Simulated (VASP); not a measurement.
# ZnSe (F-43m) in VASP: notebook

The runs below take ZnSe through elastic constants, with PBEsol.

Everything below comes from runs of VASP 6.6.1. Logs are shortened: lines on timing, memory, paths and dates and some standing lists are left out, and cuts for length are marked.

## 1. The cell of the first run

It takes space group F-43m (No. 216, cubic). Conventional cell: a = 5.633 Å, b = 5.633 Å, c = 5.633 Å, α = 90.00°, β = 90.00°, γ = 90.00°. Within 3.2 Å of Zn (site symmetry -43m) lie 4 Se at 2.44 Å. Within 3.2 Å of Se (site symmetry -43m) lie 4 Zn at 2.44 Å.

## 2. Elastic constants, PBEsol

Contents of INCAR:

```
SYSTEM = ZnSe
PREC = Accurate
ENCUT = 600
EDIFF = 1E-8
ISMEAR = 0
SIGMA = 0.01
LREAL = .False.
LASPH = .True.
NELM = 60
ALGO = Normal
ISIF = 3
LWAVE = .False.
LCHARG = .True.
GGA = PS
IBRION = 6
NFREE = 2
POTIM = 0.015
NSW = 1
```

Contents of KPOINTS:

```
regular mesh
0
Gamma
  8 8 8
  0 0 0
```

Contents of POSCAR:

```
ZnSe
1.0
    0.0000000000      2.8165937340      2.8165937340
    2.8165937340      0.0000000000      2.8165937340
    2.8165937340      2.8165937340      0.0000000000
Zn Se
1 1
Direct
    0.0000000000      0.0000000000      0.0000000000
    0.7500000000      0.7500000000      0.7500000000
```

Potentials or basis: VASP PAW PBE potentials, release 64 (Zn, Se).

On the command line:

```
cat potpaw_PBE.64/Zn/POTCAR potpaw_PBE.64/Se/POTCAR > POTCAR
mpirun -np 1 vasp_std > vasp.out
```

OUTCAR:

```text
SYSTEM = ZnSe
   PREC = Accurate
   ENCUT = 600
   EDIFF = 1E-8
   ISMEAR = 0
   LREAL = .False.
   LASPH = .True.
   NELM = 60
   ISIF = 3
   GGA = PS
   IBRION = 6
   NFREE = 2
   POTIM = 0.015
   NSW = 1

 ion  position               nearest neighbor table
   1  0.000  0.000  0.000-   2 2.44   2 2.44   2 2.44   2 2.44
   2  0.750  0.750  0.750-   1 2.44   1 2.44   1 2.44   1 2.44

  LATTYP: Found a face centered cubic cell.
 ALAT       =     5.6331874680

  Lattice vectors:

 A1 = (   0.0000000000,   2.8165937340,   2.8165937340)
 A2 = (   2.8165937340,   0.0000000000,   2.8165937340)
 A3 = (   2.8165937340,   2.8165937340,   0.0000000000)

Analysis of symmetry for initial positions (statically):
=====================================================================
 Subroutine PRICEL returns:
 Original cell was already a primitive cell.

 Routine SETGRP: Setting up the symmetry group for a
 face centered cubic supercell.

 Subroutine GETGRP returns: Found 24 space group operations
 (whereof 24 operations were pure point group operations)
 out of a pool of 48 trial point group operations.

The static configuration has the point symmetry T_d .

Analysis of symmetry for dynamics (positions and initial velocities):
=====================================================================
 Subroutine PRICEL returns:
 Original cell was already a primitive cell.

 Routine SETGRP: Setting up the symmetry group for a
 face centered cubic supercell.

 Subroutine GETGRP returns: Found 24 space group operations
 (whereof 24 operations were pure point group operations)
 out of a pool of 48 trial point group operations.

The dynamic configuration has the point symmetry T_d .

 Subroutine INISYM returns: Found 24 space group operations
 (whereof 24 operations are pure point group operations),
 and found     1 'primitive' translations
[... 353 lines left out ...]
      9       1.6632      2.00000
     10       2.8900      0.00000
     11       7.3603      0.00000
     12       7.3714      0.00000
     13       7.3840      0.00000
[... 354 lines left out ...]
  band No.  band energies     occupation
      1     -10.7939      2.00000
      2      -4.8786      2.00000
      3      -4.8402      2.00000
      4      -4.6281      2.00000
      5      -4.5840      2.00000
      6      -4.3715      2.00000
      7      -3.3788      2.00000
      8      -0.8554      2.00000
      9       0.1064      2.00000
     10       5.8496      0.00000
     11       7.0395      0.00000
     12       9.0370      0.00000
     13      10.2649      0.00000

 [... further k-points ...]
[... 5 lines left out ...]
  --------------------------------------------------------------------------------------
  -------------------------------------------------------------------------------------
  Total        0.0736407      0.0754073      0.0754073      0.0000000     -0.0879216      0.0000000
  in kB        2.6401320      2.7034671      2.7034671      0.0000000     -3.1521276      0.0000000
  external PRESSURE =       2.6823554 kB  Pullay stress =       0.0000000 kB
[... 17 lines left out ...]
  FREE ENERGIE OF THE ION-ELECTRON SYSTEM (eV)
  ---------------------------------------------------
  free  energy   TOTEN  =        -6.7723121867 eV

  energy  without entropy=       -6.7723121867  energy(sigma->0) =       -6.77231219

 INTERNAL STRAIN TENSORS FROM STRAINED CELLS
 ============================================

 INTERNAL STRAIN TENSOR FOR ION    1 for displacements in x,y,z  (eV/Angst):
          X           Y           Z          XY          YZ          ZX
  --------------------------------------------------------------------------------
  x     0.00000    -0.00000    -0.00000    -0.00000    -5.87394     0.00000
  y     0.00000     0.00000    -0.00000    -0.00000     0.00000    -5.87409
  z    -0.00000    -0.00000     0.00000    -5.87413    -0.00000    -0.00000

 INTERNAL STRAIN TENSORS FROM DISPLACED ATOMS
 ============================================

 INTERNAL STRAIN TENSOR FOR ION    1 for displacements in x,y,z  (eV/Angst):
          X           Y           Z          XY          YZ          ZX
  --------------------------------------------------------------------------------
  x     0.00000     0.00000     0.00000     0.00000    -5.86713     0.00000
  y     0.00000     0.00000     0.00000     0.00000     0.00000    -5.86713
  z     0.00000     0.00000     0.00000    -5.86713     0.00000     0.00000

 INTERNAL STRAIN TENSOR FOR ION    2 for displacements in x,y,z  (eV/Angst):
          X           Y           Z          XY          YZ          ZX
  --------------------------------------------------------------------------------
  x    -0.00000    -0.00000    -0.00000     0.00000     5.86637     0.00000
  y     0.00000    -0.00000     0.00000     0.00000     0.00000     5.86637
  z    -0.00000    -0.00000    -0.00000     5.86637     0.00000     0.00000

 Eigenvectors and eigenvalues of the dynamical matrix
 ----------------------------------------------------

   1 f  =    6.296422 THz    39.561589 2PiTHz  210.026044 cm-1    26.039899 meV
             X         Y         Z           dx          dy          dz
      0.000000  0.000000  0.000000     0.000000   -0.000000    0.738293
      4.224891  4.224891  4.224891     0.000000    0.000000   -0.674480
[... 21 lines left out ...]
   6 f/i=    0.012189 THz     0.076585 2PiTHz    0.406577 cm-1     0.050409 meV
             X         Y         Z           dx          dy          dz
      0.000000  0.000000  0.000000     0.620396   -0.181612    0.192482
      4.224891  4.224891  4.224891     0.679092   -0.198795    0.210693

--------------------------------------------------------------------------------------------------------

 ELASTIC MODULI CONTR FROM IONIC RELAXATION (kBar)
 Direction    XX          YY          ZZ          XY          YZ          ZX
 --------------------------------------------------------------------------------
 XX          -0.0000     -0.0000     -0.0000      0.0000      0.0000     -0.0000
 YY          -0.0000     -0.0000     -0.0000      0.0000      0.0000      0.0000
 ZZ          -0.0000     -0.0000     -0.0000      0.0000      0.0000     -0.0000
 XY           0.0000      0.0000      0.0000   -212.5959     -0.0000     -0.0000
 YZ           0.0000      0.0000      0.0000     -0.0000   -212.5959      0.0000
 ZX          -0.0000      0.0000     -0.0000     -0.0000      0.0000   -212.5959
 --------------------------------------------------------------------------------

 TOTAL ELASTIC MODULI (kBar)
 Direction    XX          YY          ZZ          XY          YZ          ZX
 --------------------------------------------------------------------------------
 XX         894.3738    539.5509    539.5509     -0.0000      0.0000     -0.0000
 YY         539.5509    894.3738    539.5509      0.0000      0.0000      0.0000
 ZZ         539.5509    539.5509    894.3738      0.0000      0.0000     -0.0000
 XY          -0.0000      0.0000      0.0000    394.2775     -0.0000     -0.0000
 YZ           0.0000      0.0000      0.0000     -0.0000    394.2775      0.0000
 ZX          -0.0000      0.0000     -0.0000     -0.0000      0.0000    394.2775
 --------------------------------------------------------------------------------
```

stdout:

```text
POSCAR found type information on POSCAR ZnSe
 POSCAR found :  2 types and       2 ions
 scaLAPACK will be used
 -----------------------------------------------------------------------------
|                                                                             |
|                                                                             |
|     You enforced a specific xc type in the INCAR file but a different       |
|     I HOPE YOU KNOW WHAT YOU ARE DOING!                                     |
|                                                                             |
[... 33 lines left out ...]
 Finite differences progress:
 bond charge predicted
 Finite differences progress:
 bond charge predicted
 Finite differences progress:
 bond charge predicted
 Finite differences progress:
 bond charge predicted
 Finite differences progress:
 bond charge predicted
 Finite differences progress:
```

It took 18 min on 1 thread of AMD EPYC 7R13, shared host; peak memory 0.35 GiB.

Results:

| Item | Value |
| --- | --- |
| Elastic constants C11, C12, C44 | 90, 54, 39 GPa |
| Voigt bulk modulus | 66 GPa |
| Highest phonon frequency at Γ, LO-TO splitting left out | 210 cm⁻¹ |

Phonon frequencies in cm⁻¹ (negative: imaginary):
```
              q point        frequencies
(0.000, 0.000, 0.000)  0 0 0 210 210 210
```

Elastic tensor in Voigt notation (GPa, in the Cartesian axes of the cell as first typed):
```
90 54 54  0  0  0
54 90 54  0  0  0
54 54 90  0  0  0
 0  0  0 39  0  0
 0  0  0  0 39  0
 0  0  0  0  0 39
```

Clamped-ion elastic tensor (GPa):
```
90 54 54  0  0  0
54 90 54  0  0  0
54 54 90  0  0  0
 0  0  0 61  0  0
 0  0  0  0 61  0
 0  0  0  0  0 61
```

Note on the elastic constants: the cell is under a pressure of 0.26 GPa, the mean of the first three numbers on the first "in kB" line of OUTCAR. That line isn't among those quoted here. By the convention of its IBRION = 6 tables, VASP leaves the pressure out of the nine constants of the upper-left block (C11, C12, …, C33). The slopes of stress against strain, which give the moduli and decide stability, include it. So 0.26 GPa was added to those nine, and the others, such as C44, are unchanged. That makes C11 90 GPa in place of 89. The table in the OUTCAR excerpt is as VASP printed it.

Caveat: the PAW data sets were made with another functional, which shifts forces and pressure a little.

## 3. Elastic constants, PBEsol

This run uses another cell than the first one, of 19.05 Å³/atom.

Contents of INCAR:

```
PREC = Accurate ; ENCUT = 600
EDIFF = 1E-8 ; ISMEAR = 0
SIGMA = 0.01 ; LREAL = False
LASPH = True ; NELM = 80
ALGO = Normal ; ISIF = 3
LWAVE = False ; LCHARG = False
GGA = PS ; IBRION = 6
NFREE = 2 ; POTIM = 0.015
NSW = 1
```

Contents of KPOINTS:

```
regular mesh
0
Gamma
  8 8 8
```

Contents of POSCAR:

```
ZnSe
1.0
    0.0000000000      2.6705529421      2.6705529421
    2.6705529421      0.0000000000      2.6705529421
    2.6705529421      2.6705529421      0.0000000000
Zn Se
1 1
Direct
    0.0000000000      0.0000000000      0.0000000000
    0.7500000000      0.7500000000      0.7500000000
```

Potentials or basis: VASP PAW PBE potentials, release 64 (Zn, Se).

On the command line:

```
cat potpaw_PBE.64/Zn/POTCAR potpaw_PBE.64/Se/POTCAR > POTCAR
mpirun -np 1 vasp_std > vasp.out
```

Wall time 11 min (1 thread of Intel Xeon Platinum 8488C (Sapphire Rapids), shared host); peak memory 0.31 GiB.

Results (log left out):

| Quantity | Value |
| --- | --- |
| Elastic constants C11, C12, C44 | 147, 121, 36 GPa |
| Voigt bulk modulus | 129 GPa |
| Highest phonon frequency at Γ, LO-TO splitting left out | 273 cm⁻¹ |

Phonon frequencies in cm⁻¹ (negative: imaginary):
```csv
q point,frequencies
"(0.000, 0.000, 0.000)",0 0 0 273 273 273
```

Elastic tensor in Voigt notation (GPa, in the Cartesian axes of the cell as first typed):
```
147 121 121   0   0   0
121 147 121   0   0   0
121 121 147   0   0   0
  0   0   0  36   0   0
  0   0   0   0  36   0
  0   0   0   0   0  36
```

Clamped-ion elastic tensor (GPa):
```
147 121 121   0   0   0
121 147 121   0   0   0
121 121 147   0   0   0
  0   0   0 108   0   0
  0   0   0   0 108   0
  0   0   0   0   0 108
```

Note on the elastic constants: here the cell is under a pressure of 15.4 GPa, so 15.4 GPa was added to the nine constants of the upper-left block (C11, C12, …, C33). That makes C11 147 GPa in place of 131, and the Voigt bulk modulus 129 GPa in place of 114.

Caveat: the cell is under stress, which shifts elastic constants; the PAW data sets were made with another functional, which shifts forces and pressure a little.
